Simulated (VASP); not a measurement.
Here is a VASP 6.6.1 calculation.

File INCAR:

```
PREC = Accurate
ENCUT = 500
EDIFF = 1E-6
ISMEAR = 0
SIGMA = 0.15
LREAL = False
LASPH = True
NELM = 120
ALGO = Normal
ISIF = 2
LWAVE = False
LCHARG = False
GGA = PE
NBANDS = 34
GGA_COMPAT = False
```

KPOINTS

```
regular mesh
0
Gamma
  3 3 3
```

The input POSCAR:

```
Ga2GeSe2
1.0
   -2.6136238380      2.6136238380      3.9517625602
    2.6136238380     -2.6136238380      3.9517625602
    2.6136238380      2.6136238380     -3.9517625602
Ga Ge Se
2 1 2
Direct
    0.8387666265      0.8387666265      0.0000000000
    0.1612333735      0.1612333735      0.0000000000
    0.5000000000      0.5000000000      0.0000000000
    0.7500000000      0.2500000000      0.5000000000
    0.2500000000      0.7500000000      0.5000000000
```

Potentials or basis: VASP PAW PBE potentials, release 64 (Ga_d, Ge_d, Se).

The run is started by

```bash
$ cat potpaw_PBE.64/Ga_d/POTCAR potpaw_PBE.64/Ge_d/POTCAR potpaw_PBE.64/Se/POTCAR > POTCAR
$ mpirun -np 1 vasp_std > vasp.out
```

**Question.** Estimate the largest force.

**Answer.** 0.077 eV/Å.

**Question.** Predict the band gap on the k mesh.

**Answer.** Zero (bands 26 and 27 overlap by 1.13 eV).

Forces on the atoms (eV/Å):
```
Ga   0.000  0.000  0.077
Ga   0.000  0.000 -0.077
Ge   0.000  0.000  0.000
Se   0.000  0.000  0.000
Se   0.000  0.000  0.000
```

Caveat: the k points lie up to 0.48 Å⁻¹ apart, too coarse for converged energies and pressures of a metal.

The PBE single point behind this (5 atoms in its input) took 32 s of wall time on one MPI rank of Intel Xeon 8481C. The host was shared, so the time is rough.
